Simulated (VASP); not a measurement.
**Hf7GeO15 (a cell with a defect): single point with PBE**

Hf7GeO15 (a cell with a defect):

```
Hf Ge O
1.0
     0.00000    5.06970    5.10173
     5.29432    0.00000    5.10173
     5.29432    5.06970    0.00000
Hf Ge O
7 1 15
Direct
  0.22679 0.01058 0.02522
  0.24115 0.49388 0.99589
  0.75250 0.98313 0.48907
  0.22375 0.02055 0.50011
  0.72141 0.50970 0.99811
  0.25140 0.49231 0.46796
  0.74757 0.02050 0.95578
  0.68481 0.49480 0.60254
  0.02734 0.35583 0.04196
  0.56555 0.80780 0.50633
  0.40481 0.47962 0.66053
  0.89261 0.99848 0.15088
  0.17523 0.35236 0.33336
  0.66896 0.84820 0.85546
  0.34663 0.66423 0.11614
  0.83974 0.19751 0.60848
  0.09603 0.86019 0.43085
  0.59646 0.36889 0.92064
  0.40946 0.05012 0.14455
  0.89750 0.54011 0.64756
  0.27541 0.13134 0.69463
  0.07356 0.81034 0.84874
  0.60000 0.31199 0.33711
```

- Program: VASP 6.6.1
- Task: single point
- Functional: PBE
- Potentials or basis: VASP PAW PBE potentials, release 64 (Hf_pv, Ge_d, O)
- Cutoff: 520 eV
- k mesh: 1 × 1 × 1
- Occupations: fermi-dirac, width 0.01 eV
- Spin: no spin polarisation
- Dipole correction: no
- Charge: 2
- Further INCAR settings: ALGO = Normal; EDIFF = 1e-06; NBANDS = 104; NELECT = 172.0

```yaml
Largest_force: 0.166 eV/Å
```

Forces in eV/Å, atoms in the order of the input:
```
Hf   0.030  0.016 -0.057
Hf  -0.022  0.043 -0.022
Hf  -0.051 -0.019  0.065
Hf   0.057 -0.043  0.035
Hf  -0.029 -0.045 -0.071
Hf  -0.126 -0.017 -0.024
Hf  -0.012 -0.055  0.063
Ge  -0.001  0.003  0.006
O   -0.001 -0.036  0.054
O    0.112 -0.066  0.055
O    0.035 -0.086 -0.094
O    0.003 -0.009  0.014
O   -0.055  0.052  0.040
O   -0.033  0.039  0.025
O    0.047  0.040  0.013
O   -0.047  0.132 -0.088
O    0.025 -0.044  0.011
O    0.067  0.051 -0.043
O   -0.040 -0.028 -0.007
O    0.039  0.089  0.079
O    0.027 -0.006 -0.027
O    0.001  0.003 -0.011
O   -0.025 -0.013 -0.015
```

Levels at points of the mesh, in eV from the Fermi level:
| k point | band 84 | band 85 | band 86 | band 87 | band 88 | band 89 |
| --- | --- | --- | --- | --- | --- | --- |
| (0.00, 0.00, 0.00) | -0.70 | -0.40 | -0.26 | 2.37 | 3.85 | 4.24 |

Wall time 49 s on 1 thread of Intel(R) Xeon(R) 6975P-C (Granite Rapids), with other jobs on the host, peak memory 0.4 GiB.

Caveat: the k points lie up to 1.06 Å⁻¹ apart; the cell carries a net charge on a neutralising background, which shifts energy and pressure; the cell is charged against a uniform background, so pressure and absolute levels hang on convention; spin-orbit coupling is left out, which moves the levels of the heavy elements.
